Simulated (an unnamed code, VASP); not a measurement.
**Hg in VASP and in the unnamed code**

Contents of INCAR:

```
  PREC = Accurate
  ENCUT = 520
  EDIFF = 1E-8
  ISMEAR = -1
  SIGMA = 0.05
  LREAL = False
  LASPH = True
  NELM = 60
  ALGO = Normal
  ISIF = 2
  LWAVE = False
  LCHARG = False
  GGA = PS
  LEFG = True
  NBANDS = 25
```

File KPOINTS:

```
Automatic mesh
0
Gamma
  8 8 9
```

File POSCAR:

```
Hg
1.0
    4.5400020208     -0.0227000101     -0.0227000101
   -2.2896597958      3.9431070882     -0.0083087804
   -0.0193500000     -0.0193500000      3.8700000000
Hg
3
Direct
    0.3333333333      0.6666666667      0.5000000000
    0.0000000000      0.0000000000      0.0000000000
    0.6666666667      0.3333333333      0.5000000000
```

Input for the unnamed code:

```yaml
crystal:
  lattice:
    - [4.5400020208, -0.0227000101, -0.0227000101]
    - [-2.2896597958, 3.9431070882, -0.0083087804]
    - [-0.01935, -0.01935, 3.87]
  atoms:
    - { symbol: Hg, position: [0.3333333333, 0.6666666667, 0.5] }
    - { symbol: Hg, position: [0.0, 0.0, 0.0] }
    - { symbol: Hg, position: [0.6666666667, 0.3333333333, 0.5] }
kpoints:
  mp_grid: { grid: [8, 8, 9] }
scf:
  occupations: { method: fermi_dirac, width: 0.05 }
hamiltonian:
  xc: pbesol
  pseudopotentials: { kind: paw }
output:
  forces: true
  stress: true
  eigenvalues: true
  efg: { contact_densities: true }
```

Change from the starting cell: equal xy, yz and zx shear strains of -1 %, PAW files.

Alike in both runs: task electric field gradients; functional PBEsol; k mesh 8 × 8 × 9; occupations fermi-dirac, width 0.05 eV; no spin polarisation.

|  | VASP | unnamed code |
| --- | --- | --- |
| version | VASP 6.6.1 | unnamed code |
| potentials or method | VASP PAW PBE potentials, release 64 (Hg) | PAW with the unnamed code's default frozen-core files, scalar-relativistic |
| plane-wave cutoff (eV) | 520 | 420 |
| valence electrons in the cell | 36 | 60 |

|  | VASP | unnamed code | unnamed code less VASP |
| --- | --- | --- | --- |
| pressure (GPa) | 8.6 | 7.8 | -0.83 |
| traceless stress, the component that is largest in VASP (GPa) | -8.87 | -8.27 | +0.593 |
| rms of the force components (eV/Å) | 0.077 | 0.073 | -0.0047 |
| size of Vzz on the site where it differs most (V/Å²) | 337.9 | 258.4 | -79.47 |

VASP's potentials were made for PBE, not for PBEsol. Atom by atom the forces differ by 0.005 eV/Å (rms over components). VASP's potentials hold 36 valence electrons a cell and the unnamed code's 60, so a difference there can come from the potentials and not from the codes.

Spin-orbit coupling is off throughout.

Cost of the runs:

- unnamed code: 9.9 s of wall time on 1 thread of an AMD EPYC 9R45 (Zen 5), started by `dft run input.yaml --threads 1 --pin off --max-ram 4096MiB --backend cpu --events-out ev --progress --plain --runs-dir out`.

Each time is that of a single run on a shared host, so it is rough. A run may also have computed things that aren't shown. The unnamed code was a development build. These times show the scale of the cost.
